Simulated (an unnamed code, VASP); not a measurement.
RbZnCl3 in VASP and in the unnamed code

POSCAR

```
RbZnCl3
1.0
    4.9380677922      0.0000000000      0.0000000000
    0.0000000000      4.9380677922      0.0000000000
    0.0000000000      0.0000000000      4.9380677922
Rb Zn Cl
1 1 3
Direct
    0.0000000000      0.0000000000      0.0000000000
    0.5000000000      0.5000000000      0.5000000000
    0.5000000000      0.5000000000      0.0000000000
    0.5000000000      0.0000000000      0.5000000000
    0.0000000000      0.5000000000      0.5000000000
```

Contents of INCAR.step1:

```
PREC = Accurate ; ENCUT = 520
ISMEAR = 0 ; SIGMA = 0.01
LREAL = False ; LASPH = True
NELM = 60 ; NBANDS = 29
GGA = PE ; ALGO = Normal
EDIFF = 1E-4 ; LWAVE = True
LCHARG = False
```

The input INCAR.step2:

```
PREC = Accurate ; ENCUT = 520
EDIFF = 1E-7 ; ISMEAR = 0
SIGMA = 0.01 ; LREAL = False
LASPH = True ; NELM = 60
ALGO = Normal ; ISIF = 2
LWAVE = False ; LCHARG = False
METAGGA = R2SCAN ; LMIXTAU = True
NBANDS = 29 ; ISTART = 1
```

The input KPOINTS:

```
Automatic mesh
0
Gamma
  6 6 6
```

Input for the unnamed code:

```yaml
crystal:
  lattice:
    - [4.9380677922, 0.0, 0.0]
    - [0.0, 4.9380677922, 0.0]
    - [0.0, 0.0, 4.9380677922]
  atoms:
    - { symbol: Rb, position: [0.0, 0.0, 0.0] }
    - { symbol: Zn, position: [0.5, 0.5, 0.5] }
    - { symbol: Cl, position: [0.5, 0.5, 0.0] }
    - { symbol: Cl, position: [0.5, 0.0, 0.5] }
    - { symbol: Cl, position: [0.0, 0.5, 0.5] }
kpoints:
  mp_grid: { grid: [6, 6, 6] }
  band_path:
    path: [[0.0, 0.0, 0.0], [0.0, 0.5, 0.0], [0.5, 0.5, 0.0], [0.5, 0.5, 0.5]]
    npoints: 1
hamiltonian:
  xc: r2scan
scf:
  occupations: { method: fixed }
  n_extra_bands: 5
output:
  forces: true
  stress: true
  eigenvalues: true
```

Alike in both runs: task single point; functional r2SCAN; k mesh 6 × 6 × 6; no spin polarisation.

```csv
,VASP,unnamed code
version,VASP 6.6.1,unnamed code
potentials or method,"VASP PAW PBE potentials, release 64 (Rb_sv, Zn, Cl)","plane waves, PAW"
plane-wave cutoff (eV),520,500
occupations,"gaussian, width 0.01 eV",fixed
valence electrons in the cell,42,42
```

The unnamed code gave:

- gap on the k mesh at the Fermi level (eV): 2.19
- pressure (GPa): 0.0

Task: What did VASP give for the same quantities?

Result: gap on the k mesh at the Fermi level (eV): 2.19; pressure (GPa): 0.1.

VASP's potentials were made for PBE, not for r2SCAN.

Run times:

- unnamed code: 7.2 s of wall time on 2 threads of an Arm Neoverse V2, started by `dft run input.yaml --threads 2 --pin off --max-ram 3686MiB --backend cpu --events-out ev --progress --plain --runs-dir out`.

Each time is that of a single run on a host shared with other jobs, which can slow it. A time includes anything else that the run computed. The unnamed code was a development build. These times show the scale of the cost.
